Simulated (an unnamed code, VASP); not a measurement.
## Sc3Cu2 in VASP and in the unnamed code

INCAR

```
ALGO = Normal
EDIFF = 1E-7
EDIFFG = -0.04
ENCUT = 600
GGA = PE
IBRION = 2
ISIF = 3
ISMEAR = 0
LASPH = T
LCHARG = F
LREAL = F
LWAVE = F
NELM = 80
NSW = 90
PREC = Accurate
SIGMA = 0.1
```

KPOINTS

```
k-points
0
Gamma
  4 4 4
```

Contents of POSCAR:

```
Sc3Cu2
1.0
    4.5326779200      0.0000000000      0.0000000000
    0.0000000000      4.5326779200      0.0000000000
    0.0000000000      0.0000000000      4.5326779200
Sc Cu
3 2
Direct
    0.5000000000      0.0000000000      0.0000000000
    0.0000000000      0.5000000000      0.0000000000
    0.0000000000      0.0000000000      0.5000000000
    0.5000000000      0.5000000000      0.5000000000
    0.0000000000      0.0000000000      0.0000000000
```

Input for the unnamed code:

```yaml
crystal:
  lattice:
    - [4.53267792, 0.0, 0.0]
    - [0.0, 4.53267792, 0.0]
    - [0.0, 0.0, 4.53267792]
  atoms:
    - { symbol: Sc, position: [0.5, 0.0, 0.0] }
    - { symbol: Sc, position: [0.0, 0.5, 0.0] }
    - { symbol: Sc, position: [0.0, 0.0, 0.5] }
    - { symbol: Cu, position: [0.5, 0.5, 0.5] }
    - { symbol: Cu, position: [0.0, 0.0, 0.0] }
basis:
  ecutwfc: 420
kpoints:
  mp_grid: { grid: [4, 4, 4] }
hamiltonian:
  xc: pbe
scf:
  occupations: { method: gaussian, width: 0.1 }
  lower_state_search: "off"
output:
  forces: true
  stress: true
  eigenvalues: true
relax:
  adjacent_minimum: "off"
  f_tol: 0.04
  max_steps: 70
  cell: { stress_tol: 0.4 }
```

Alike in both runs: task relaxation of cell and atoms; functional PBE; k mesh 4 × 4 × 4; occupations gaussian, width 0.1 eV; no spin polarisation.

|  | VASP | unnamed code |
| --- | --- | --- |
| version | VASP 6.6.1 | unnamed code |
| potentials or method | VASP PAW PBE potentials, release 64 (Sc_sv, Cu), cutoff 600 eV | scalar-relativistic, plane waves, PAW |
| valence electrons in the cell | 55 | 71 |

|  | VASP | unnamed code | unnamed code less VASP |
| --- | --- | --- | --- |
| gap on the k mesh at the Fermi level, each at its own relaxed structure (eV) | none | none | - |
| relaxed volume (Å³/atom) | 23.61 | 23.58 | -0.025 |
| relaxed cell length with the largest relative difference (Å) | 4.906 | 4.904 | -0.0017 |

A gap of «none» marks a metal or a gap that the smearing closes. VASP's potentials hold 55 valence electrons a cell and the unnamed code's 71, so a difference there can come from the potentials and not from the codes.

Noted on VASP's run: the volume moved by over 15 %.

How long it took:

|  | VASP | unnamed code |
| --- | --- | --- |
| wall time | not given | 32 s |
| run on | 1 core | 1 thread |
| processor | AMD EPYC 9R45 (Zen 5) | Intel Xeon at 2.7 GHz |
| launch command | `mpirun -np 1 vasp_std > vasp.out` | `dft run input.yaml --threads 1 --pin off --max-ram 2560MiB --backend cpu --events-out ev --progress --plain --runs-dir out` |

Each run was timed once on a shared host, so it is rough. The unnamed code's time covers its whole relaxation, of 7 steps. The unnamed code was a development build.
